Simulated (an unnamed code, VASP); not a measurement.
One calculation of Zn4O, two programs

```
CELL_PARAMETERS angstrom
0.00000 4.20606 4.20606
4.20606 0.00000 4.20606
4.20606 4.20606 0.00000
ATOMIC_POSITIONS crystal
Zn 0.38773 0.38773 0.38773
Zn 0.38773 0.38773 0.83680
Zn 0.38773 0.83680 0.38773
Zn 0.83680 0.38773 0.38773
Zn 0.86227 0.86227 0.41320
Zn 0.86227 0.86227 0.86227
Zn 0.86227 0.41320 0.86227
Zn 0.41320 0.86227 0.86227
O 0.00000 0.00000 0.00000
O 0.25000 0.25000 0.25000
```

Alike in both runs: functional PBE; k mesh 4 × 4 × 4; occupations gaussian, width 0.1 eV; no spin polarisation.

The unnamed code relaxed the structure, and its values are those at the end. VASP's run is a single point on that final structure, the one shown.

|  | VASP | unnamed code |
| --- | --- | --- |
| version | VASP 6.6.1 | unnamed code |
| potentials or method | VASP PAW PBE potentials, release 64 (Zn, O) | scalar-relativistic, plane waves, PAW |
| plane-wave cutoff (eV) | 520 | 420 |
| valence electrons in the cell | 108 | 108 |

The unnamed code gave:

```
gap on the k mesh at the Fermi level (eV) : none
pressure (GPa)                            : 0.1
rms of the force components (eV/Å)        : 0.015
```

**Question.** Which values does VASP return?

**Answer.** gap on the k mesh at the Fermi level (eV): none; pressure (GPa): 0.5; rms of the force components (eV/Å): 0.038.

A gap of «none» marks a metal or a gap that the smearing closes.

How long it took:

- unnamed code: 66 s of wall time on 1 thread of an Intel Xeon at 2.5 GHz (Skylake/Cascade Lake), started by `dft run input.yaml --threads 1 --pin off --max-ram 2560MiB --backend cpu --events-out ev --progress --plain --runs-dir out`.

Each time is that of a single run on a shared host, so it is rough. The unnamed code's time covers its whole relaxation, of 4 steps. The unnamed code was a development build. These times show the scale of the cost.
